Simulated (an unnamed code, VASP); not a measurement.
**Two plane-wave programs on Be**

The input INCAR:

```
SYSTEM = Be
PREC     = Accurate       ! precision mode
ENCUT    = 520            ! plane-wave cutoff, eV
EDIFF    = 1E-6           ! SCF threshold, eV
ISMEAR   = -1             ! smearing method
SIGMA    = 0.1            ! smearing width, eV
LREAL    = .FALSE.        ! projectors in reciprocal space
LASPH    = .TRUE.         ! aspherical terms in the spheres
NELM     = 100            ! most SCF steps
ALGO     = Normal         ! electronic algorithm
ISIF     = 2              ! what is computed and relaxed
LWAVE    = .FALSE.        ! write WAVECAR
LCHARG   = .FALSE.        ! write CHGCAR
GGA      = CA             ! functional
NBANDS   = 10             ! bands
```

File KPOINTS:

```
regular mesh
0
G
  12 12 16
  0 0 0
```

POSCAR

```
Be
1.0
    3.6545632024      0.0000000000      0.0000000000
   -1.8272816012      3.1649445730      0.0000000000
    0.0000000000      0.0000000000      2.2316387617
Be
3
Direct
    1.0000000000      1.0000000000      1.0000000000
    0.3333333333      0.6666666667      0.5000000000
    0.6666666667      0.3333333333      0.5000000000
```

Input for the unnamed code:

```yaml
crystal:
  lattice:
    - [3.6545632024, 0.0, 0.0]
    - [-1.8272816012, 3.164944573, 0.0]
    - [0.0, 0.0, 2.2316387617]
  atoms:
    - { symbol: Be, position: [1.0, 1.0, 1.0] }
    - { symbol: Be, position: [0.3333333333, 0.6666666667, 0.5] }
    - { symbol: Be, position: [0.6666666667, 0.3333333333, 0.5] }
hamiltonian:
  xc: lda
  pseudopotentials:
    kind: paw
    paw:
      Be: "pseudopotentials/Be.paw"
basis:
  ecutwfc: 420
  fft_grid_basis: typed
kpoints:
  mp_grid: { grid: [12, 12, 16], shift: [0, 0, 0] }
magnetization:
  spin_polarized: false
scf:
  occupations: { method: fermi_dirac, width: 0.1 }
  lower_state_search: "off"
output:
  stress: true
  write_density: true
  write_potential: true
  elf: true
  volumetric_format: npy
```

Alike in both runs: task single point; functional LDA; k mesh 12 × 12 × 16; occupations fermi-dirac, width 0.1 eV; no spin polarisation.

|  | VASP | unnamed code |
| --- | --- | --- |
| version | VASP 6.6.1 | unnamed code |
| potentials or method | VASP PAW LDA potentials, release 64 (Be), cutoff 520 eV | plane waves (420 eV) with PAW, scalar-relativistic |
| valence electrons in the cell | 6 | 6 |

|  | VASP | unnamed code | unnamed code less VASP |
| --- | --- | --- | --- |
| pressure (GPa) | -11.3 | -11.6 | -0.30 |
| traceless stress, the component that is largest in VASP (GPa) | 2.50 | 2.50 | +0.004 |

LDA's correlation is that of Perdew and Zunger in VASP and of Perdew and Wang (1992) in the unnamed code.

Cost of the runs:

- unnamed code: 1.7 s of wall time on 2 threads of an Intel Xeon Platinum 8259CL (Skylake/Cascade Lake).

Each run was timed once on a shared host, so it is rough. A run may also have computed things that aren't shown. The unnamed code was a development build.
